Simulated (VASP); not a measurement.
Here is a VASP 6.6.1 calculation.

INCAR

```
PREC = Accurate ; ENCUT = 520
EDIFF = 1E-7 ; ISMEAR = 0
SIGMA = 0.05 ; LREAL = False
LASPH = True ; NELM = 80
ALGO = Normal ; ISIF = 2
LWAVE = False ; LCHARG = False
GGA = PE ; NBANDS = 11
```

KPOINTS

```
regular mesh
0
Gamma
  10 10 10
```

Contents of POSCAR:

```
BP
1.0
    0.0141812500      2.2690000000      2.2690000000
    2.2831812500      0.0000000000      2.2831812500
    2.2690000000      2.2690000000      0.0141812500
B P
1 1
Direct
    0.0000000000      0.0000000000      0.0000000000
    0.7500000000      0.7500000000      0.7500000000
```

Potentials or basis: VASP PAW PBE potentials, release 64 (B, P).

The run is started by

```sh
$ cat potpaw_PBE.64/B/POTCAR potpaw_PBE.64/P/POTCAR > POTCAR
$ mpirun -np 1 vasp_std > vasp.out
```

Q: Estimate the largest force.

A: 0.091 eV/Å.

Q: What does it give for the band gap on the k mesh?

A: 1.21 eV, indirect (least direct gap 3.26 eV).

Q: Estimate the pressure.

A: 0.9 GPa.

Forces in eV/Å, atoms in the order of the input:
```
B    0.000 -0.091  0.000
P    0.000  0.091  0.000
```

Caveat: the cell differs from its parent crystal (strain +0.0125 x Voigt [0, 0, 0, 0, 1, 0]). A k mesh can miss the band edges.

Run time: the PBE single point behind this (2 atoms in its input) took 88 s of wall time on one MPI rank of AMD EPYC 7R13. The host was shared with other jobs, which can slow a run.
